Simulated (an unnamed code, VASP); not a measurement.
One calculation of GaP, two programs

```
Ga P
1.0
     1.94228    1.12138    6.43505
    -1.94228    1.12138    6.43505
     0.00000   -2.24275    6.43505
Ga P
2 2
Direct
  0.43558 0.43558 0.43558
  0.56442 0.56442 0.56442
  0.05751 0.05751 0.05751
  0.94249 0.94249 0.94249
```

Alike in both runs: functional PBE; k mesh 12 × 12 × 12; occupations gaussian, width 0.02 eV; no spin polarisation.

The unnamed code relaxed the structure, and its values are those at the end. VASP's run is a single point on that final structure, the one shown.

|  | VASP | unnamed code |
| --- | --- | --- |
| version | VASP 6.6.1 | unnamed code |
| potentials or method | VASP PAW PBE potentials, release 64 (Ga_d, P) | scalar-relativistic, plane waves, PAW |
| plane-wave cutoff (eV) | 520 | 420 |
| valence electrons in the cell | 36 | 36 |

|  | VASP | unnamed code | unnamed code less VASP |
| --- | --- | --- | --- |
| gap on the k mesh at the Fermi level (eV) | 0.81 | 0.80 | -0.007 |
| least direct gap on the mesh (eV) | 1.13 | 1.14 | +0.006 |
| pressure (GPa) | 0.0 | 0.0 | +0.03 |
| rms of the force components (eV/Å) | 0.016 | 0.001 | -0.0150 |

With one functional, cell and mesh, what is left measures potentials, basis and numerics.

How long it took:

- unnamed code: 112 s of wall time on 1 thread of an Arm Neoverse V1, started by `dft run input.yaml --threads 1 --pin off --max-ram 2560MiB --backend cpu --events-out ev --progress --plain --runs-dir out`.

Each run was timed once on a host shared with other jobs, which can slow it. The unnamed code's time covers its whole relaxation, of 5 steps. The unnamed code was a development build. These times show the scale of the cost.
